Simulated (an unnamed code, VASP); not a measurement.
**One calculation of ScSn3Se, two programs**

```
CELL_PARAMETERS angstrom
6.22418 0.00000 0.00000
-3.11209 5.39030 0.00000
0.00000 0.00000 5.15236
ATOMIC_POSITIONS crystal
Sc 0.00000 0.00000 0.50000
Sn 0.50000 0.00000 0.50000
Sn 0.00000 0.50000 0.50000
Sn 0.50000 0.50000 0.50000
Se 0.00000 0.00000 0.00000
```

Alike in both runs: task relaxation of cell and atoms; functional PBE; k mesh 6 × 6 × 8; occupations gaussian, width 0.1 eV; no spin polarisation.

|  | VASP | unnamed code |
| --- | --- | --- |
| version | VASP 6.6.1 | unnamed code |
| potentials or method | VASP PAW PBE potentials, release 64 (Sc_sv, Sn_d, Se) | scalar-relativistic, plane waves, PAW |
| plane-wave cutoff (eV) | 600 | 420 |
| valence electrons in the cell | 59 | 69 |

VASP gave:

| Quantity | Value |
| --- | --- |
| gap on the k mesh at the Fermi level, each at its own relaxed structure (eV) | none |
| relaxed volume (Å³/atom) | 33.44 |
| relaxed length of the cell vector where the two differ most in proportion (Å) | 5.142 |

Task: Which values does the unnamed code return?

Result: gap on the k mesh at the Fermi level, each at its own relaxed structure (eV): none; relaxed volume (Å³/atom): 33.39; relaxed length of the cell vector where the two differ most in proportion (Å): 5.136.

A gap of «none» marks a metal or a gap that the smearing closes. VASP's potentials hold 59 valence electrons a cell and the unnamed code's 69, so a difference there can come from the potentials and not from the codes.

How long it took:

- unnamed code: 75 s of wall time on 1 thread of an AMD EPYC 7R43 (Zen 3), started by `dft run input.yaml --threads 1 --pin off --max-ram 2560MiB --backend cpu --events-out ev --progress --plain --runs-dir out`.

Each time is that of a single run on a shared host, so it is rough. The unnamed code's time covers its whole relaxation, of 4 steps. The unnamed code was a development build.
